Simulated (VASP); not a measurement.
## SnO: single point with r2SCAN-based global hybrid with 35 % exact exchange

Crystal: SnO.

```
Sn O
1.0
     3.81370    0.00000    0.00000
     0.00000    3.81370    0.00000
     0.00000    0.00000    4.88691
Sn O
2 2
Direct
  0.50000 0.00000 0.76463
  0.00000 0.50000 0.23537
  0.00000 0.00000 0.00000
  0.50000 0.50000 0.00000
```

```yaml
Program: VASP 6.6.1
Task: single point
Functional: r2SCAN-based global hybrid with 35 % exact exchange
Potentials_or_basis: VASP PAW PBE potentials, release 64 (Sn_d, O_h)
Cutoff: 1100 eV
k_mesh: 4 × 4 × 3
Occupations: fermi-dirac, width 0.05 eV
Spin: no spin polarisation
```

```json
{
 "Pressure": "-3.7 GPa",
 "Largest force": "0.573 eV/Å",
 "Band gap on the k mesh": "1.78 eV (least direct gap 4.22 eV)"
}
```

Forces in eV/Å, atoms in the order of the input:
```
Sn   0.000  0.000  0.573
Sn   0.000  0.000 -0.573
O    0.000  0.000  0.000
O    0.000  0.000  0.000
```

Stress tensor (GPa, compression positive):
```
-4.20  0.00  0.00
 0.00 -4.20  0.00
 0.00  0.00 -2.67
```

Levels at points of the mesh, in eV from the valence-band top:
| k point | band 17 | band 18 | band 19 | band 20 | band 21 | band 22 | band 23 | band 24 |
| --- | --- | --- | --- | --- | --- | --- | --- | --- |
| (0.00, 0.00, 0.00) | -5.01 | -4.68 | -4.68 | 0.00 | 4.22 | 6.35 | 6.86 | 6.86 |
| (0.50, 0.00, 0.00) | -6.53 | -6.53 | -3.53 | -3.53 | 5.27 | 5.27 | 8.37 | 8.37 |
| (0.50, 0.50, 0.00) | -3.95 | -3.95 | -2.48 | -2.48 | 1.78 | 1.78 | 6.52 | 6.52 |

It took 2.8 h on 1 thread of AMD EPYC 7R43 64-Core Processor (Zen 3), with other jobs on the host, peak memory 0.42 GiB.

Caveat: the k points lie up to 0.43 Å⁻¹ apart; the PAW data sets were made with another functional, which shifts forces and pressure a little; spin-orbit coupling is left out, which moves the levels of the heavy elements. A k mesh can miss the band edges.
